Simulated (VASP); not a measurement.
# Mn (P6_3/mmc) in VASP: single point with PBEsol

Aim: the single point of Mn with PBEsol.

All numbers are computed with VASP 6.6.1; they aren't measurements. Logs are shortened: lines on timing, memory, paths and dates and some standing lists are left out, and cuts for length are marked.

## (1) The cell of the first run

The structure is hexagonal, space group P6_3/mmc (No. 194). The conventional cell has a = 2.484 Å, b = 2.484 Å, c = 4.026 Å, α = 90.00°, β = 90.00°, γ = 120.00°. Mn (site symmetry -6m2) has 12 Mn at 2.47 to 2.48 Å within 3.3 Å.

## (2) Single point, PBEsol

File INCAR:

```
SYSTEM = Mn
PREC = Accurate ; ENCUT = 520
EDIFF = 1E-6 ; ISMEAR = 0
SIGMA = 0.15 ; LREAL = .FALSE.
LASPH = .TRUE. ; NELM = 100
ALGO = Fast ; ISIF = 2
LWAVE = .FALSE. ; LCHARG = .FALSE.
GGA = PS ; NBANDS = 20
```

File KPOINTS:

```
regular mesh
0
G
  21 21 12
  0 0 0
```

File POSCAR:

```
Mn
1.0
    2.4836457705      0.0000000000      0.0000000000
   -1.2418228852      2.1509003313      0.0000000000
    0.0000000000      0.0000000000      4.0261950000
Mn
2
Direct
    0.6666666667      0.3333333333      0.7500000000
    0.3333333333      0.6666666667      0.2500000000
```

Potentials or basis: VASP PAW PBE potentials, release 64 (Mn_pv).

On the command line:

```
$ cat potpaw_PBE.64/Mn_pv/POTCAR > POTCAR
$ mpirun -np 1 vasp_std > vasp.out
```

OUTCAR:

```text
SYSTEM = Mn
   PREC = Accurate
   ENCUT = 520
   EDIFF = 1E-6
   ISMEAR = 0
   LREAL = .FALSE.
   LASPH = .TRUE.
   NELM = 100
   ISIF = 2
   GGA = PS

 ion  position               nearest neighbor table
   1  0.667  0.333  0.750-   2 2.47   2 2.47   2 2.47   2 2.47   2 2.47   2 2.47
   2  0.333  0.667  0.250-   1 2.47   1 2.47   1 2.47   1 2.47   1 2.47   1 2.47

  LATTYP: Found a hexagonal cell.
 ALAT       =     2.4836457705
 C/A-ratio  =     1.6210826229

  Lattice vectors:

 A1 = (   2.4836457705,   0.0000000000,   0.0000000000)
 A2 = (  -1.2418228852,   2.1509003313,   0.0000000000)
 A3 = (   0.0000000000,   0.0000000000,   4.0261950000)

Analysis of symmetry for initial positions (statically):
=====================================================================
 Subroutine PRICEL returns:
 Original cell was already a primitive cell.

 Routine SETGRP: Setting up the symmetry group for a
 hexagonal supercell.

 Subroutine GETGRP returns: Found 24 space group operations
 (whereof 12 operations were pure point group operations)
 out of a pool of 24 trial point group operations.

The static configuration has the point symmetry D_3d.
 The point group associated with its full space group is D_6h.

Analysis of symmetry for dynamics (positions and initial velocities):
=====================================================================
 Subroutine PRICEL returns:
 Original cell was already a primitive cell.

 Routine SETGRP: Setting up the symmetry group for a
 hexagonal supercell.

 Subroutine GETGRP returns: Found 24 space group operations
 (whereof 12 operations were pure point group operations)
 out of a pool of 24 trial point group operations.

The dynamic configuration has the point symmetry D_3d.
 The point group associated with its full space group is D_6h.

 Subroutine INISYM returns: Found 24 space group operations
 (whereof 12 operations are pure point group operations),
 and found     1 'primitive' translations

----------------------------------------------------------------------------------------

                                     Primitive cell

  volume of cell :      21.5082

  direct lattice vectors                    reciprocal lattice vectors
     2.483645770  0.000000000  0.000000000     0.402633907  0.232460795  0.000000000
    -1.241822885  2.150900331  0.000000000     0.000000000  0.464921589  0.000000000
     0.000000000  0.000000000  4.026195000     0.000000000  0.000000000  0.248373464

  length of vectors
     2.483645770  2.483645771  4.026195000     0.464921589  0.464921589  0.248373464

  position of ions in fractional coordinates (direct lattice)
     0.666666667  0.333333333  0.750000000
     0.333333333  0.666666667  0.250000000

  ion indices of the primitive-cell ions
   primitive index   ion index
                 1           1
                 2           2

----------------------------------------------------------------------------------------

 KPOINTS: regular mesh

Automatic generation of k-mesh.
 Grid dimensions read from file:
 generate k-points for:   21   21   12

 Generating k-lattice:

  Cartesian coordinates                     Fractional coordinates (reciprocal lattice)
     0.019173043  0.011069562  0.000000000     0.047619048  0.000000000  0.000000000
     0.000000000  0.022139123  0.000000000     0.000000000  0.047619048  0.000000000
     0.000000000  0.000000000  0.020697789     0.000000000  0.000000000  0.083333333

  Length of vectors
     0.022139123  0.022139123  0.020697789

  Shift w.r.t. Gamma in fractional coordinates (k-lattice)
     0.000000000  0.000000000  0.000000000

 Subroutine IBZKPT returns following result:
 ===========================================

 Found    336 irreducible k-points:

 Following reciprocal coordinates:
            Coordinates               Weight
  0.000000  0.000000  0.000000      1.000000
  0.047619 -0.000000  0.000000      6.000000
  0.095238  0.000000  0.000000      6.000000
  0.142857  0.000000  0.000000      6.000000
  0.190476  0.000000  0.000000      6.000000
  0.238095  0.000000  0.000000      6.000000
[... 16 lines left out ...]
  0.142857  0.095238  0.000000     12.000000
  0.190476  0.095238  0.000000     12.000000
 [... further k-points ...]
   k-points           NKPTS =    336   k-points in BZ     NKDIM =    336   number of bands    NBANDS=     20
   number of dos      NEDOS =    301   number of ions     NIONS =      2
   total plane-waves  NPLWV =   9720
   dimension x,y,z NGX =    18 NGY =   18 NGZ =   30
   dimension x,y,z NGXF=    36 NGYF=   36 NGZF=   60
   ions per type =               2
   NGX,Y,Z   is equivalent  to a cutoff of  12.05, 12.05, 12.39 a.u.
   NGXF,Y,Z  is equivalent  to a cutoff of  24.10, 24.10, 24.77 a.u.
 SYSTEM =  Mn
   PREC   = accura    normal or accurate (medium, high low for compatibility)
   ISTART =      0    job   : 0-new  1-cont  2-samecut
   ICHARG =      2    charge: 1-file 2-atom 10-const
   ISPIN  =      1    spin polarized calculation?
   LNONCOLLINEAR =      F non collinear calculations
   LSORBIT =      F    spin-orbit coupling
   LASPH  =      T    aspherical Exc in radial PAW
   ENCUT  =  520.0 eV  38.22 Ry    6.18 a.u.   4.62  4.62  7.49*2*pi/ulx,y,z
   NELM   =    100;   NELMIN=  2; NELMDL= -5     # of ELM steps
   EDIFF  = 0.1E-05   stopping-criterion for ELM
   LREAL  =      F    real-space projection
   EDIFFG = 0.1E-04   stopping-criterion for IOM
   NSW    =      0    number of steps for IOM
   IBRION =     -1    ionic relax: 0-MD 1-quasi-New 2-CG
   NFREE  =      0    steps in history (QN), initial steepest desc. (CG)
   ISIF   =      2    stress and relaxation
   ISYM   =      2    0-nonsym 1-usesym 2-fastsym
   POTIM  = 0.5000    time-step for ionic-motion
   TEBEG  =    0.0;   TEEND  =   0.0 temperature during run
   PSTRESS=    0.0 pullay stress
   NELECT =      26.0000    total number of electrons
   NUPDOWN=      -1.0000    fix difference up-down
   EMIN   =  10.00;   EMAX   =-10.00  energy-range for DOS
   EFERMI =   0.00;   METHOD = LEGACY
   ISMEAR =     0;   SIGMA  =   0.15  broadening in eV -4-tet -1-fermi 0-gaus
   EFERMI_NEDOS =   21; number of points for ismear=-14 and -15
   IALGO  =     68    algorithm
   IMIX   =      4    mixing-type and parameters
     AMIX     =   0.40;   BMIX     =  1.00
     AMIX_MAG =   1.60;   BMIX_MAG =  1.00
  volume/ion in A,a.u.               =      10.75        72.57
  Fermi-wavevector in a.u.,A,eV,Ry     =   1.743938  3.295565 41.379665  3.041320
  Thomas-Fermi vector in A             =   2.815914
   LORBIT       =      0    0 simple, 1 ext, 2 COOP (PROOUT), +10 PAW based schemes
   GGA     = PS    functional components
   LHFCALC =     F    Hartree Fock is set to
   AEXX    =    0.0000 exact exchange contribution
   IVDW    =     0    specifies the selected vdW correction
   LEPSILON=     F    determine dielectric tensor
   LRPA    =     F    only Hartree local field effects (RPA)
 non-spin polarized calculation
 RMM-DIIS sequential band-by-band and
 Gauss-broadening in eV      SIGMA  =   0.15
  energy-cutoff  :      520.00
  volume of cell :       21.51
 maximum number of plane-waves:       592
   NGX =  9   NGY =  9   NGZ = 15

 number of electron      26.0000029 magnetization

 Free energy of the ion-electron system (eV)
  ---------------------------------------------------
  ext. energy  EPLUGINS =         0.00000000
  ---------------------------------------------------
  free energy    TOTEN  =       -19.39742370 eV

  energy without entropy =      -19.36595628  energy(sigma->0) =      -19.38168999

 E-fermi :  10.1867     XC(G=0): -14.1832

 val. band max:       10.1850706038   @ k =   0.1429   0.0952   0.2500
 cond. band min:      10.1884519995   @ k =   0.2857   0.1905   0.5000
 fundamental gap:      0.0033813956
 Fermi energy:        10.1866774926

 k-point     1 :       0.0000    0.0000    0.0000
  band No.  band energies     occupation
      1     -37.9322      2.00000
      2     -37.2647      2.00000
      3     -37.2647      2.00000
      4     -37.1603      2.00000
      5     -37.1603      2.00000
      6     -37.1532      2.00000
[... 12 lines left out ...]
     19      19.4328      0.00000
     20      30.9586      0.00000

 k-point     2 :       0.0476   -0.0000    0.0000
  band No.  band energies     occupation
      1     -37.9265      2.00000
      2     -37.2774      2.00000
      3     -37.2688      2.00000
      4     -37.1735      2.00000
      5     -37.1621      2.00000
      6     -37.1553      2.00000
[... 12 lines left out ...]
     19      19.4325      0.00000
     20      30.8230      0.00000

 k-point     3 :       0.0952    0.0000    0.0000
  band No.  band energies     occupation
      1     -37.9096      2.00000
      2     -37.3144      2.00000
      3     -37.2806      2.00000
      4     -37.2117      2.00000
      5     -37.1677      2.00000
      6     -37.1617      2.00000
[... 12 lines left out ...]
     19      19.4336      0.00000
     20      30.2104      0.00000

 k-point     4 :       0.1429    0.0000    0.0000
  band No.  band energies     occupation
      1     -37.8823      2.00000
      2     -37.3726      2.00000
      3     -37.2987      2.00000
      4     -37.2710      2.00000
      5     -37.1768      2.00000
      6     -37.1725      2.00000
[... 12 lines left out ...]
     19      19.4411      0.00000
     20      28.8381      0.00000

 k-point     5 :       0.1905    0.0000    0.0000
  band No.  band energies     occupation
      1     -37.8460      2.00000
      2     -37.4471      2.00000
      3     -37.3452      2.00000
      4     -37.3212      2.00000
      5     -37.1887      2.00000
      6     -37.1878      2.00000
[... 12 lines left out ...]
     19      19.4607      0.00000
     20      27.0582      0.00000
[... 353 lines left out ...]
      6     -37.2650      2.00000
[... 12 lines left out ...]
     19      21.7390      0.00000
     20      22.3826      0.00000

 k-point    22 :       0.0952    0.0952    0.0000
  band No.  band energies     occupation
      1     -37.8664      2.00000
      2     -37.3944      2.00000
      3     -37.3440      2.00000
      4     -37.2723      2.00000
      5     -37.1898      2.00000
      6     -37.1790      2.00000
[... 12 lines left out ...]
     19      19.4537      0.00000
     20      28.5866      0.00000

 k-point    23 :       0.1429    0.0952    0.0000
  band No.  band energies     occupation
      1     -37.8309      2.00000
      2     -37.4577      2.00000
      3     -37.4055      2.00000
      4     -37.3049      2.00000
      5     -37.2072      2.00000
      6     -37.1944      2.00000
[... 12 lines left out ...]
     19      19.4900      0.00000
     20      27.0811      0.00000

 k-point    24 :       0.1905    0.0952    0.0000
  band No.  band energies     occupation
      1     -37.7884      2.00000
      2     -37.5340      2.00000
      3     -37.4714      2.00000
      4     -37.3402      2.00000
      5     -37.2254      2.00000
      6     -37.2142      2.00000
[... 12 lines left out ...]
     19      19.5504      0.00000
     20      25.2802      0.00000

 [... further k-points ...]
[... 5 lines left out ...]
  --------------------------------------------------------------------------------------
  -------------------------------------------------------------------------------------
  Total       -1.5168800     -1.5168800     -1.6597209     -0.0000000     -0.0000000      0.0000000
  in kB     -112.9944336   -112.9944336   -123.6348476     -0.0000000     -0.0000000      0.0000000
  external PRESSURE =    -116.5412383 kB  Pullay stress =       0.0000000 kB

 VOLUME and BASIS-vectors are now :
 -----------------------------------------------------------------------------
  energy-cutoff  :      520.00
  volume of cell :       21.51
      direct lattice vectors                 reciprocal lattice vectors
     2.483645770  0.000000000  0.000000000     0.402633907  0.232460795  0.000000000
    -1.241822885  2.150900331  0.000000000     0.000000000  0.464921589  0.000000000
     0.000000000  0.000000000  4.026195000     0.000000000  0.000000000  0.248373464

 POSITION                                       TOTAL-FORCE (eV/Angst)
 -----------------------------------------------------------------------------------
      1.24182      0.71697      3.01965         0.000000      0.000000      0.000000
     -0.00000      1.43393      1.00655        -0.000000     -0.000000      0.000000
 -----------------------------------------------------------------------------------
    total drift:                               -0.000000      0.000000     -0.000000

  FREE ENERGIE OF THE ION-ELECTRON SYSTEM (eV)
  ---------------------------------------------------
  free  energy   TOTEN  =       -19.3974237041 eV

  energy  without entropy=      -19.3659562801  energy(sigma->0) =      -19.38168999
```

Wall time 49 s (1 thread of Intel Xeon 6975P-C (Granite Rapids), shared host); peak memory 0.21 GiB.

Results:

```
Free energy            : -19.3974 eV
Pressure               : -11.7 GPa
Band gap on the k mesh : zero (band 13 reaches 11.17 eV, above the bottom of band 14 at 9.17 eV)
```

Caveat: the PAW data sets were made with another functional, which shifts forces and pressure a little; the run has no spin polarisation.
